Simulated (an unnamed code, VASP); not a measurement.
# HfTe2W2 in VASP and in the unnamed code

```
CELL_PARAMETERS angstrom
4.63714 0.00000 0.00000
0.00000 4.63714 0.00000
0.00000 0.00000 6.29014
ATOMIC_POSITIONS crystal
Hf 0.00000 0.00000 0.00000
Te 0.00000 0.50000 0.50000
Te 0.50000 0.00000 0.50000
W 0.50000 0.50000 0.24000
W 0.50000 0.50000 0.76000
```

Change from the starting cell: species swapped into the CeMg2Si2 type (P4/mmm, No. 123).

Alike in both runs: task relaxation of cell and atoms; functional PBE; k mesh 4 × 4 × 4; occupations gaussian, width 0.1 eV; no spin polarisation.

|  | VASP | unnamed code |
| --- | --- | --- |
| version | VASP 6.6.1 | unnamed code |
| potentials or method | VASP PAW PBE potentials, release 64 (Hf_pv, Te, W_sv), cutoff 600 eV | scalar-relativistic, plane waves, PAW |
| valence electrons in the cell | 50 | 86 |

|  | VASP | unnamed code | unnamed code less VASP |
| --- | --- | --- | --- |
| gap on the k mesh at the Fermi level, each at its own relaxed structure (eV) | none | none | - |
| relaxed volume (Å³/atom) | 22.89 | 22.93 | +0.047 |
| relaxed cell length with the largest relative difference (Å) | 4.612 | 4.617 | +0.0046 |

A gap of «none» marks a metal or a gap that the smearing closes. VASP's potentials hold 50 valence electrons a cell and the unnamed code's 86, so a difference there can come from the potentials and not from the codes.

Neither program's run includes spin-orbit coupling. Noted on VASP's run: the volume moved by over 15 %.

Run times:

|  | VASP | unnamed code |
| --- | --- | --- |
| wall time | not given | 71 s |
| run on | 1 core | 1 thread |
| processor | Intel Xeon 8259CL | Intel Xeon Platinum 8259CL (Skylake/Cascade Lake) |
| launch command | `mpirun -np 1 vasp_std > vasp.out` | `dft run input.yaml --threads 1 --pin off --max-ram 2560MiB --backend cpu --events-out ev --progress --plain --runs-dir out` |

Each run was timed once on a shared host, so it is rough. The unnamed code's time covers its whole relaxation, of 8 steps. The unnamed code was a development build.
